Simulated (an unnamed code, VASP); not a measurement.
## Rh in VASP and in the unnamed code

```
Rh
1.0
     0.00000    1.79550    1.89000
     1.89000    0.00000    1.89000
     1.89000    1.79550    0.00000
Rh
1
Direct
  0.00000 0.00000 0.00000
```

Change from the starting cell: strain -0.0500 x Voigt [0, 1, 0, 0, 0, 0], atoms carried along.

Alike in both runs: task single point; functional PBEsol; k mesh 28 × 28 × 28; occupations gaussian, width 0.15 eV; no spin polarisation.

|  | VASP | unnamed code |
| --- | --- | --- |
| version | VASP 6.6.1 | unnamed code |
| potentials or method | VASP PAW PBE potentials, release 64 (Rh_pv) | scalar-relativistic, plane waves, PAW |
| plane-wave cutoff (eV) | 520 | 420 |
| valence electrons in the cell | 15 | 17 |

|  | VASP | unnamed code | unnamed code less VASP |
| --- | --- | --- | --- |
| gap on the k mesh at the Fermi level (eV) | none | none | - |
| pressure (GPa) | 17.7 | 17.8 | +0.14 |
| traceless stress, the component that is largest in VASP (GPa) | 9.73 | 9.75 | +0.014 |

VASP's potentials were made for PBE, not for PBEsol. A gap of «none» marks a metal or a gap that the smearing closes. With one functional, cell and mesh, what is left measures potentials, basis and numerics. VASP's potentials hold 15 valence electrons a cell and the unnamed code's 17, so a difference there can come from the potentials and not from the codes.

Time and hardware:

- unnamed code: 36 s of wall time on 1 thread of an Intel Xeon at 2.5 GHz (Skylake/Cascade Lake), started by `dft run input.yaml --threads 1 --pin off --max-ram 2560MiB --backend cpu --events-out ev --progress --plain --runs-dir out`.

Each run was timed once on a host shared with other jobs, which can slow it. A run may also have computed things that aren't shown. The unnamed code was a development build. These times show the scale of the cost.
